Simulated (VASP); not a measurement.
**Nb2SnSe: single point with PBE**

The system is Nb2SnSe.

```xyz
4
Lattice="5.2287 0.0000 0.0000 0.0000 5.2287 0.0000 0.0000 0.0000 5.4725" Properties=species:S:1:pos:R:3 pbc="T T T"
Nb    0.0000    2.6143    0.0000
Nb    2.6143    0.0000    0.0000
Sn    0.0000    0.0000    0.0000
Se    0.0000    0.0000    2.7362
```

The cell was generated, and may not be a known phase.

```
Program             : VASP 6.6.1
Task                : single point
Functional          : PBE
Potentials or basis : VASP PAW PBE potentials, release 64 (Nb_sv, Sn_d, Se)
Cutoff              : 500 eV
k mesh              : 3 × 3 × 3
Occupations         : gaussian, width 0.15 eV
Spin                : no spin polarisation
```

```json
{"Pressure": "0.0 GPa", "Band gap on the k mesh": "zero (bands 23 and 24 overlap by 0.16 eV)"}
```

Stress tensor (GPa, compression positive):
```
-0.02  0.00  0.00
 0.00 -0.02  0.00
 0.00  0.00  0.13
```

Levels at points of the mesh, in eV from the Fermi level:
| k point | band 21 | band 22 | band 23 | band 24 | band 25 | band 26 |
| --- | --- | --- | --- | --- | --- | --- |
| (0.00, 0.00, 0.00) | -0.53 | -0.53 | -0.24 | 0.15 | 0.66 | 0.66 |

It took 56 s on 1 thread of Intel Xeon 8259CL, with other jobs on the host, peak memory 0.25 GiB.

Caveat: the k points lie up to 0.40 Å⁻¹ apart; spin-orbit coupling is left out, which moves the levels of the heavy elements.
